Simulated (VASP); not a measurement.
# Rh (I4_1/amd) in VASP: further runs, part 2 of 2

VASP 6.6.1. Earlier steps stand in the parts before.

### Step 4. Single point, PBE

File INCAR:

```
SYSTEM = Rh
ALGO = Normal ; EDIFF = 1E-6
ENCUT = 520 ; GGA = PE
ISIF = 2 ; ISMEAR = -5
LASPH = .True. ; LCHARG = .False.
LREAL = .False. ; LWAVE = .False.
NBANDS = 22 ; NELM = 80
PREC = Accurate ; SIGMA = 0.1
```

File KPOINTS:

```
k-points
0
Gamma
  18 18 18
  0 0 0
```

File POSCAR:

```
Rh
1.0
   -2.0928111895      2.0928111895      1.1588924811
    2.0928111895     -2.0928111895      1.1588924811
    2.0928111895      2.0928111895     -1.1588924811
Rh
2
Direct
   -0.3750000000     -0.1250000000     -0.2500000000
    0.3750000000      0.1250000000      0.2500000000
```

Potentials or basis: VASP PAW PBE potentials, release 64 (Rh_pv).

Started as:

```sh
> cat potpaw_PBE.64/Rh_pv/POTCAR > POTCAR
> mpirun -np 1 vasp_std > vasp.out
```

OUTCAR:

```text
SYSTEM = Rh
   EDIFF = 1E-6
   ENCUT = 520
   GGA = PE
   ISIF = 2
   ISMEAR = -5
   LASPH = .True.
   LREAL = .False.
   NELM = 80
   PREC = Accurate

 ion  position               nearest neighbor table
   1  0.625  0.875  0.750-   2 2.17   2 2.17   2 2.17   2 2.17   2 2.72   2 2.72   2 2.72   2 2.72

   2  0.375  0.125  0.250-   1 2.17   1 2.17   1 2.17   1 2.17   1 2.72   1 2.72   1 2.72   1 2.72

  LATTYP: Found a body centered tetragonal cell.
 ALAT       =     4.1856223790
 C/A-ratio  =     0.5537491805

  Lattice vectors:

 A1 = (  -2.0928111895,   2.0928111895,   1.1588924811)
 A2 = (   2.0928111895,  -2.0928111895,   1.1588924811)
 A3 = (   2.0928111895,   2.0928111895,  -1.1588924811)

Analysis of symmetry for initial positions (statically):
=====================================================================
 Subroutine PRICEL returns:
 Original cell was already a primitive cell.

 Routine SETGRP: Setting up the symmetry group for a
 body centered tetragonal supercell.

 Subroutine GETGRP returns: Found 16 space group operations
 (whereof  4 operations were pure point group operations)
 out of a pool of 16 trial point group operations.

The static configuration has the point symmetry C_2h.
 The point group associated with its full space group is D_4h.

Analysis of symmetry for dynamics (positions and initial velocities):
=====================================================================
 Subroutine PRICEL returns:
 Original cell was already a primitive cell.

 Routine SETGRP: Setting up the symmetry group for a
 body centered tetragonal supercell.

 Subroutine GETGRP returns: Found 16 space group operations
 (whereof  4 operations were pure point group operations)
 out of a pool of 16 trial point group operations.

The dynamic configuration has the point symmetry C_2h.
 The point group associated with its full space group is D_4h.

 Subroutine INISYM returns: Found 16 space group operations
 (whereof  4 operations are pure point group operations),
 and found     1 'primitive' translations

----------------------------------------------------------------------------------------

                                     Primitive cell

  volume of cell :      20.3031

  direct lattice vectors                    reciprocal lattice vectors
    -2.092811189  2.092811189  1.158892481     0.000000000  0.238913096  0.431446410
     2.092811189 -2.092811189  1.158892481     0.238913096  0.000000000  0.431446410
     2.092811189  2.092811189 -1.158892481     0.238913096  0.238913096  0.000000000

  length of vectors
     3.178482206  3.178482206  3.178482206     0.493178945  0.493178945  0.337874140

  position of ions in fractional coordinates (direct lattice)
     0.625000000  0.875000000  0.750000000
     0.375000000  0.125000000  0.250000000

  ion indices of the primitive-cell ions
   primitive index   ion index
                 1           1
                 2           2

----------------------------------------------------------------------------------------

 KPOINTS: k-points

Automatic generation of k-mesh.
 Grid dimensions read from file:
 generate k-points for:   18   18   18

 Generating k-lattice:

  Cartesian coordinates                     Fractional coordinates (reciprocal lattice)
     0.000000000  0.013272950  0.023969245     0.055555556  0.000000000  0.000000000
     0.013272950  0.000000000  0.023969245     0.000000000  0.055555556  0.000000000
     0.013272950  0.013272950  0.000000000     0.000000000  0.000000000  0.055555556

  Length of vectors
     0.027398830  0.027398830  0.018770786

  Shift w.r.t. Gamma in fractional coordinates (k-lattice)
     0.000000000  0.000000000  0.000000000

 TETIRR: Found  14167 inequivalent tetrahedra from    34992

 Subroutine IBZKPT returns following result:
 ===========================================

 Found    480 irreducible k-points:

 Following reciprocal coordinates:
            Coordinates               Weight
  0.000000  0.000000  0.000000      1.000000
  0.055556  0.000000 -0.000000      8.000000
  0.111111  0.000000 -0.000000      8.000000
  0.166667  0.000000 -0.000000      8.000000
  0.222222  0.000000 -0.000000      8.000000
  0.277778  0.000000  0.000000      8.000000
[... 16 lines left out ...]
 -0.277778  0.055556 -0.000000     16.000000
 -0.222222  0.055556  0.000000     16.000000
 [... further k-points ...]
   k-points           NKPTS =    480   k-points in BZ     NKDIM =    480   number of bands    NBANDS=     22
   number of dos      NEDOS =    301   number of ions     NIONS =      2
   total plane-waves  NPLWV =  13824
   dimension x,y,z NGX =    24 NGY =   24 NGZ =   24
   dimension x,y,z NGXF=    48 NGYF=   48 NGZF=   48
   ions per type =               2
   NGX,Y,Z   is equivalent  to a cutoff of  12.55, 12.55, 12.55 a.u.
   NGXF,Y,Z  is equivalent  to a cutoff of  25.11, 25.11, 25.11 a.u.
 SYSTEM =  Rh
   PREC   = accura    normal or accurate (medium, high low for compatibility)
   ISTART =      0    job   : 0-new  1-cont  2-samecut
   ICHARG =      2    charge: 1-file 2-atom 10-const
   ISPIN  =      1    spin polarized calculation?
   LNONCOLLINEAR =      F non collinear calculations
   LSORBIT =      F    spin-orbit coupling
   LASPH  =      T    aspherical Exc in radial PAW
   ENCUT  =  520.0 eV  38.22 Ry    6.18 a.u.   5.91  5.91  5.91*2*pi/ulx,y,z
   NELM   =     80;   NELMIN=  2; NELMDL= -5     # of ELM steps
   EDIFF  = 0.1E-05   stopping-criterion for ELM
   LREAL  =      F    real-space projection
   EDIFFG = 0.1E-04   stopping-criterion for IOM
   NSW    =      0    number of steps for IOM
   IBRION =     -1    ionic relax: 0-MD 1-quasi-New 2-CG
   NFREE  =      0    steps in history (QN), initial steepest desc. (CG)
   ISIF   =      2    stress and relaxation
   ISYM   =      2    0-nonsym 1-usesym 2-fastsym
   POTIM  = 0.5000    time-step for ionic-motion
   TEBEG  =    0.0;   TEEND  =   0.0 temperature during run
   PSTRESS=    0.0 pullay stress
   NELECT =      30.0000    total number of electrons
   NUPDOWN=      -1.0000    fix difference up-down
   EMIN   =  10.00;   EMAX   =-10.00  energy-range for DOS
   EFERMI =   0.00;   METHOD = LEGACY
   ISMEAR =    -5;   SIGMA  =   0.10  broadening in eV -4-tet -1-fermi 0-gaus
   EFERMI_NEDOS =   21; number of points for ismear=-14 and -15
   IALGO  =     38    algorithm
   IMIX   =      4    mixing-type and parameters
     AMIX     =   0.40;   BMIX     =  1.00
     AMIX_MAG =   1.60;   BMIX_MAG =  1.00
  volume/ion in A,a.u.               =      10.15        68.51
  Fermi-wavevector in a.u.,A,eV,Ry     =   1.864636  3.523652 47.305676  3.476869
  Thomas-Fermi vector in A             =   2.911729
   LORBIT       =      0    0 simple, 1 ext, 2 COOP (PROOUT), +10 PAW based schemes
   GGA     = PE    functional components
   LHFCALC =     F    Hartree Fock is set to
   AEXX    =    0.0000 exact exchange contribution
   IVDW    =     0    specifies the selected vdW correction
   LEPSILON=     F    determine dielectric tensor
   LRPA    =     F    only Hartree local field effects (RPA)
 non-spin polarized calculation
 Fermi weights with tetrahedron method with Bloechl corrections
  energy-cutoff  :      520.00
  volume of cell :       20.30
 maximum number of plane-waves:       563
   NGX = 11   NGY = 11   NGZ = 11

 number of electron      30.0000003 magnetization

 Free energy of the ion-electron system (eV)
  ---------------------------------------------------
  ext. energy  EPLUGINS =         0.00000000
  ---------------------------------------------------
  free energy    TOTEN  =        -7.71637500 eV

  energy without entropy =       -7.71637500  energy(sigma->0) =       -7.71637500

 E-fermi :  18.4509     XC(G=0): -15.9640

 val. band max:       18.5881121917   @ k =   0.3889   0.1667   0.1111
 cond. band min:      18.3575654392   @ k =   0.5000   0.5000   0.5000
 fundamental gap:     -0.2305467525
 Fermi energy:        18.4508984687

 k-point     1 :       0.0000    0.0000    0.0000
  band No.  band energies     occupation
      1     -30.5260      2.00000
      2     -30.5260      2.00000
      3     -28.3948      2.00000
      4     -28.3587      2.00000
      5     -28.2201      2.00000
      6     -28.2201      2.00000
[... 574 lines left out ...]
      6     -28.1896      2.00000
[... 14 lines left out ...]
     21      37.6785      0.00000
     22      38.5245      0.00000

 [... further k-points ...]

------------------------ aborting loop because EDIFF is reached ----------------------------------------

  FORCE on cell =-STRESS in cart. coord.  units (eV):
  Direction    XX          YY          ZZ          XY          YZ          ZX
  --------------------------------------------------------------------------------------
  -------------------------------------------------------------------------------------
  Total       32.3591693     32.3591693     32.1466032      0.0000000     -0.0000000      0.0000000
  in kB     2553.5520366   2553.5520366   2536.7778595      0.0000000     -0.0000000      0.0000000
  external PRESSURE =    2547.9606442 kB  Pullay stress =       0.0000000 kB

 VOLUME and BASIS-vectors are now :
 -----------------------------------------------------------------------------
  energy-cutoff  :      520.00
  volume of cell :       20.30
      direct lattice vectors                 reciprocal lattice vectors
    -2.092811189  2.092811189  1.158892481     0.000000000  0.238913096  0.431446410
     2.092811189 -2.092811189  1.158892481     0.238913096  0.000000000  0.431446410
     2.092811189  2.092811189 -1.158892481     0.238913096  0.238913096  0.000000000

 POSITION                                       TOTAL-FORCE (eV/Angst)
 -----------------------------------------------------------------------------------
      2.09281      1.04641      0.86917         0.000000     -0.000000     -0.000000
      0.00000      1.04641      0.28972        -0.000000      0.000000      0.000000
 -----------------------------------------------------------------------------------
    total drift:                               -0.000000      0.000000      0.000000

  FREE ENERGIE OF THE ION-ELECTRON SYSTEM (eV)
  ---------------------------------------------------
  free  energy   TOTEN  =        -7.7163750042 eV

  energy  without entropy=       -7.7163750042  energy(sigma->0) =       -7.71637500
```

OSZICAR:

```text
N       E                     dE             d eps       ncg     rms          rms(c)
DAV:   1     0.333800138695E+03    0.33380E+03   -0.18584E+04 21208   0.168E+03
DAV:   2    -0.783279712301E+00   -0.33458E+03   -0.32235E+03 22038   0.495E+02
DAV:   3    -0.809448160030E+01   -0.73112E+01   -0.72835E+01 24474   0.822E+01
DAV:   4    -0.813978556346E+01   -0.45304E-01   -0.45275E-01 23870   0.647E+00
DAV:   5    -0.814045773231E+01   -0.67217E-03   -0.67115E-03 24888   0.787E-01    0.385E+01
DAV:   6    -0.779880376964E+01    0.34165E+00   -0.35317E-01 23496   0.687E+00    0.208E+01
DAV:   7    -0.772132647958E+01    0.77477E-01   -0.92574E-02 26016   0.324E+00    0.256E+00
DAV:   8    -0.771644811640E+01    0.48784E-02   -0.21091E-02 22284   0.174E+00    0.180E-01
DAV:   9    -0.771638460666E+01    0.63510E-04   -0.18352E-04 26254   0.144E-01    0.192E-02
DAV:  10    -0.771637467884E+01    0.99278E-05   -0.95157E-06 23604   0.298E-02    0.948E-03
DAV:  11    -0.771637626341E+01   -0.15846E-05   -0.70469E-07 16776   0.943E-03    0.353E-03
DAV:  12    -0.771637507599E+01    0.11874E-05   -0.16545E-07 14898   0.483E-03    0.313E-04
DAV:  13    -0.771637500425E+01    0.71744E-07   -0.11149E-08 13938   0.106E-03
   1 F= -.77163750E+01 E0= -.77163750E+01  d E =0.000000E+00
```

stdout:

```text
POSCAR found type information on POSCAR Rh
 POSCAR found :  1 types and       2 ions
 scaLAPACK will be used
 LDA part: xc-table for (Slater+PW92), standard interpolation
 POSCAR, INCAR and KPOINTS ok, starting setup
 FFT: planning ... GRIDC
 FFT: planning ... GRID_SOFT
 FFT: planning ... GRID
 WAVECAR not read
 entering main loop
 -----------------------------------------------------------------------------
|                                                                             |
|           W    W    AA    RRRRR   N    N  II  N    N   GGGG   !!!           |
|           W    W   A  A   R    R  NN   N  II  NN   N  G    G  !!!           |
|           W    W  A    A  R    R  N N  N  II  N N  N  G       !!!           |
|           W WW W  AAAAAA  RRRRR   N  N N  II  N  N N  G  GGG   !            |
|           WW  WW  A    A  R   R   N   NN  II  N   NN  G    G                |
|           W    W  A    A  R    R  N    N  II  N    N   GGGG   !!!           |
|                                                                             |
|     Tetrahedron method does not include variations of the Fermi             |
|     occupations, so forces and stress will be inaccurate. We suggest        |
|     using a different smearing scheme ISMEAR = 1 or 2 for metals in         |
|     relaxations.                                                            |
|                                                                             |
 -----------------------------------------------------------------------------
```

It took 3 min on 1 thread of Oxide Virtual Turin-like, shared host; peak memory 0.3 GiB.

What came out:

| Quantity | Value |
| --- | --- |
| Free energy | -7.7164 eV |
| Pressure | 254.8 GPa |
| Band gap on the k mesh | zero (bands 15 and 16 overlap by 4.03 eV) |

Stress tensor (GPa, compression positive):
```
255.36   0.00   0.00
  0.00 255.36   0.00
  0.00   0.00 253.68
```

Caveat: the cell stands under pressure; tetrahedron occupations give inexact forces and stress in metals.

### Step 5. Single point, PBE

This run uses another cell than the first one, of 11.71 Å³/atom.

File INCAR:

```
PREC = Accurate
ENCUT = 520
EDIFF = 1E-7
ISMEAR = -1
SIGMA = 0.08
LREAL = F
LASPH = T
NELM = 60
ALGO = Normal
ISIF = 2
LWAVE = F
LCHARG = F
GGA = PE
NBANDS = 22
```

File KPOINTS:

```
regular mesh
0
Gamma
  18 18 18
```

File POSCAR:

```
Rh
1.0
   -2.1910050223      2.1910050223      1.2200128449
    2.1910050223     -2.1910050223      1.2200128449
    2.1910050223      2.1910050223     -1.2200128449
Rh
2
Direct
   -0.3750000000     -0.1250000000     -0.2500000000
    0.3750000000      0.1250000000      0.2500000000
```

Potentials or basis: VASP PAW PBE potentials, release 64 (Rh_pv).

Started as:

```sh
> cat potpaw_PBE.64/Rh_pv/POTCAR > POTCAR
> mpirun -np 1 vasp_std > vasp.out
```

OUTCAR:

```text
PREC = Accurate
   ENCUT = 520
   EDIFF = 1E-7
   ISMEAR = -1
   LREAL = F
   LASPH = T
   NELM = 60
   ISIF = 2
   GGA = PE

 ion  position               nearest neighbor table
   1  0.625  0.875  0.750-   2 2.27   2 2.27   2 2.27   2 2.27   2 2.85   2 2.85   2 2.85   2 2.85

   2  0.375  0.125  0.250-   1 2.27   1 2.27   1 2.27   1 2.27   1 2.85   1 2.85   1 2.85   1 2.85

  LATTYP: Found a body centered tetragonal cell.
 ALAT       =     4.3820100446
 C/A-ratio  =     0.5568279545

  Lattice vectors:

 A1 = (  -2.1910050223,   2.1910050223,   1.2200128449)
 A2 = (   2.1910050223,  -2.1910050223,   1.2200128449)
 A3 = (   2.1910050223,   2.1910050223,  -1.2200128449)

Analysis of symmetry for initial positions (statically):
=====================================================================
 Subroutine PRICEL returns:
 Original cell was already a primitive cell.

 Routine SETGRP: Setting up the symmetry group for a
 body centered tetragonal supercell.

 Subroutine GETGRP returns: Found 16 space group operations
[... 161 lines left out ...]
  ext. energy  EPLUGINS =         0.00000000
  ---------------------------------------------------
  free energy    TOTEN  =       -11.24873181 eV

  energy without entropy =      -11.20536467  energy(sigma->0) =      -11.22704824

 E-fermi :  15.1520     XC(G=0): -14.9803

 val. band max:       15.1498815480   @ k =   0.3889   0.2778   0.0556
 cond. band min:      15.1556680861   @ k =   0.5000   0.5000   0.0000
 fundamental gap:      0.0057865381
 Fermi energy:        15.1519934759

 k-point     1 :       0.0000    0.0000    0.0000
  band No.  band energies     occupation
      1     -32.8446      2.00000
      2     -32.8446      2.00000
      3     -31.4176      2.00000
      4     -31.3913      2.00000
      5     -31.2878      2.00000
      6     -31.2878      2.00000
[... 589 lines left out ...]
     21      33.4057      0.00000
     22      34.4895      0.00000

 [... further k-points ...]

------------------------ aborting loop because EDIFF is reached ----------------------------------------

  FORCE on cell =-STRESS in cart. coord.  units (eV):
  Direction    XX          YY          ZZ          XY          YZ          ZX
  --------------------------------------------------------------------------------------
  -------------------------------------------------------------------------------------
  Total       17.6137708     17.6137708     17.5105876      0.0000000      0.0000000      0.0000000
  in kB     1204.6247551   1204.6247551   1197.5679397      0.0000000      0.0000000      0.0000000
  external PRESSURE =    1202.2724833 kB  Pullay stress =       0.0000000 kB

 VOLUME and BASIS-vectors are now :
 -----------------------------------------------------------------------------
  energy-cutoff  :      520.00
  volume of cell :       23.43
      direct lattice vectors                 reciprocal lattice vectors
    -2.191005022  2.191005022  1.220012845     0.000000000  0.228205775  0.409831751
     2.191005022 -2.191005022  1.220012845     0.228205775  0.000000000  0.409831751
     2.191005022  2.191005022 -1.220012845     0.228205775  0.228205775  0.000000000

 POSITION                                       TOTAL-FORCE (eV/Angst)
 -----------------------------------------------------------------------------------
      2.19101      1.09550      0.91501        -0.000000     -0.000000      0.000000
      0.00000      1.09550      0.30500         0.000000      0.000000     -0.000000
 -----------------------------------------------------------------------------------
    total drift:                                0.000000      0.000000     -0.000000

  FREE ENERGIE OF THE ION-ELECTRON SYSTEM (eV)
  ---------------------------------------------------
  free  energy   TOTEN  =       -11.2487318122 eV

  energy  without entropy=      -11.2053646746  energy(sigma->0) =      -11.22704824
```

It took 5.5 min on 1 thread of Oxide Virtual Turin-like, shared host; peak memory 0.28 GiB.

Results:

```yaml
Free_energy: -11.2487 eV
Pressure: 120.2 GPa
Band_gap_on_the_k_mesh: zero (bands 15 and 16 overlap by 3.18 eV)
```

Stress tensor (GPa, compression positive):
```
120.46   0.00   0.00
  0.00 120.46   0.00
  0.00   0.00 119.76
```

Levels at points of the mesh, in eV from the Fermi level:
```csv
k point,band 13,band 14,band 15,band 16,band 17,band 18
"(0.00, 0.00, 0.00)",-1.42,-1.34,-1.34,1.51,3.05,7.81
"(0.50, 0.00, 0.00)",-1.02,-0.96,0.74,0.77,3.87,8.48
"(0.50, 0.50, 0.00)",-1.39,-1.39,0.00,0.00,0.70,0.70
"(0.50, 0.50, 0.50)",-1.08,-1.08,-0.84,-0.84,-0.09,-0.09
```

Caveat: the cell stands under pressure.

### Step 6. The runs side by side

| potentials or basis | cell | cutoff (eV) | smearing | gap on the mesh (eV) | pressure (GPa) |
| --- | --- | --- | --- | --- | --- |
| VASP PAW PBE potentials, release 64 (Rh_sv_GW) | a = 3.179 Å, angles 97.6, 97.6, 137.3°, 2 atoms | 620 | fermi-dirac 0.08 eV | none | 251.8 |
| VASP PAW PBE potentials, release 64 (Rh_pv) | a = 3.179 Å, angles 97.6, 97.6, 137.3°, 2 atoms | 520 | fermi-dirac 0.08 eV | none | 254.9 |
| VASP PAW PBE potentials, release 64 (Rh_pv) | a = 3.178 Å, angles 97.6, 97.6, 137.2°, 2 atoms | 520 | tetrahedron | none | 254.8 |
| VASP PAW PBE potentials, release 64 (Rh_pv) | a = 3.330 Å, angles 97.7, 97.7, 137.0°, 2 atoms | 520 | fermi-dirac 0.08 eV | none | 120.2 |

Alike in all rows: task single point; level PBE; no spin polarisation; k mesh 18 × 18 × 18.

Caveats: the cell stands under pressure; tetrahedron occupations give inexact forces and stress in metals (at least some runs).

Total energies depend on the potentials used, so only differences within one code and one set of settings carry meaning.
